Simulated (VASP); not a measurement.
SiRu:

```
Ru Si
1.0
     4.62877    0.00000    0.00000
     0.00000    4.62877    0.00000
     0.00000    0.00000    4.62877
Ru Si
4 4
Direct
  0.12941 0.12941 0.12941
  0.37059 0.87059 0.62941
  0.62941 0.37059 0.87059
  0.87059 0.62941 0.37059
  0.83758 0.83758 0.83758
  0.66242 0.16242 0.33758
  0.33758 0.66242 0.16242
  0.16242 0.33758 0.66242
```

```yaml
Program: VASP 6.6.1
Task: relaxation of cell and atoms
Functional: LDA
Potentials_or_basis: VASP PAW LDA potentials, release 64 (Ru_pv, Si)
Cutoff: 640 eV
k_mesh: 6 × 6 × 6
Occupations: gaussian, width 0.03 eV
Spin: no spin polarisation
```

At the start: pressure 8.0 GPa; volume 12.40 Å³/atom.

**Question.** How do energy, volume and symmetry change on relaxing?

**Answer.** Over 12 steps the energy falls by 9.0 meV/atom and the volume is 12.71 Å³/atom (+2.5 %); space group P2_13 (No. 198, to 0.1 Å) before and after.

The path:
```
step  energy change (eV)  largest force (eV/Å)  pressure (GPa)  volume (Å³)
   1              0.0000                0.3162            8.03        99.17
   2              0.2685                0.3982          -15.22       108.36
   3             -0.0695                0.0641           -0.26       101.93
   4             -0.0695                0.0695           -0.09       101.87
   5             -0.0695                0.0740            0.06       101.82
   6             -0.0702                0.0491            0.06       101.75
   7             -0.0708                0.0140            0.15       101.63
   8             -0.0706                0.0140           -0.43       101.83
   9             -0.0708                0.0077           -0.02       101.69
  10             -0.0708                0.0005            0.00       101.68
  11             -0.0719                0.0006            0.01       101.68
  12             -0.0719                0.0006            0.01       101.68
```

Final structure:
```yaml
crystal:
  lattice:
    - [4.66750, 0.00000, 0.00000]
    - [0.00000, 4.66750, 0.00000]
    - [0.00000, 0.00000, 4.66750]
  atoms:
    - { symbol: Ru, position: [0.13106, 0.13106, 0.13106] }
    - { symbol: Ru, position: [0.36894, 0.86894, 0.63106] }
    - { symbol: Ru, position: [0.63106, 0.36894, 0.86894] }
    - { symbol: Ru, position: [0.86894, 0.63106, 0.36894] }
    - { symbol: Si, position: [0.83816, 0.83816, 0.83816] }
    - { symbol: Si, position: [0.66184, 0.16184, 0.33816] }
    - { symbol: Si, position: [0.33816, 0.66184, 0.16184] }
    - { symbol: Si, position: [0.16184, 0.33816, 0.66184] }
```

Timing: the LDA cell relaxation behind this (8 atoms in its input) took 9.8 min (wall time) on 2 MPI ranks of Intel Xeon Platinum 8259CL (Skylake/Cascade Lake). Command: `mpirun -np 2 vasp_std > vasp.out`. The host was shared with other jobs, which can slow a run.
